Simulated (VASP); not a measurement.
A run of VASP 6.6.1:

Contents of INCAR:

```
SYSTEM = Zn12H
PREC     = Accurate       ! precision mode
ENCUT    = 400            ! plane-wave cutoff, eV
EDIFF    = 1E-6           ! SCF threshold, eV
ISMEAR   = -1             ! smearing method
SIGMA    = 0.1            ! smearing width, eV
LREAL    = .False.        ! projectors in reciprocal space
LASPH    = .True.         ! aspherical terms in the spheres
NELM     = 120            ! most SCF steps
ALGO     = Normal         ! electronic algorithm
ISIF     = 2              ! what is computed and relaxed
LWAVE    = .False.        ! write WAVECAR
LCHARG   = .False.        ! write CHGCAR
GGA      = PE             ! functional
NBANDS   = 84             ! bands
GGA_COMPAT= .False.
```

The input KPOINTS:

```
Automatic mesh
0
Gamma
  4 3 3
  0 0 0
```

POSCAR

```
Zn12H
1.0
    5.3200000000      0.0000000000      0.0000000000
   -3.9900000000      6.9108830000      0.0000000000
    0.0000000000      0.0000000000      4.9369600000
Zn H
12 1
Direct
   -0.0230226173     -0.0141805324      0.0206807428
    0.1678798768      0.2350929686      0.5646187127
   -0.0127162378      0.3412154424     -0.0658907506
    0.1509178528      0.5570634028      0.4800727573
    0.0807526704      0.7010536859      0.0007697044
    0.1364451509      0.9223278704      0.4997609865
    0.4973281690     -0.0034872534     -0.0126596124
    0.6976999336      0.2274094352      0.4727403098
    0.4972320097      0.2922491959      0.0218555548
    0.6289033690      0.5252295546      0.5141625616
    0.5420590620      0.6645749899      0.0117683757
    0.6400305566      0.8888878599      0.4918411330
    0.6467701676      0.5243902986      0.9108034094
```

Potentials or basis: VASP PAW PBE potentials, release 64 (Zn, H).

Command:

```console
$ cat potpaw_PBE.64/Zn/POTCAR potpaw_PBE.64/H/POTCAR > POTCAR
$ mpirun -np 1 vasp_std > vasp.out
```

Hardware: 1 thread of Oxide Virtual Turin-like Processor, on a shared host.

Task: How long does it take, and how much memory?

Result: Run time: 5.8 min on 1 thread of Oxide Virtual Turin-like Processor (shared host), peak memory 0.28 GiB. Counts: scf iterations 15, k points 19.
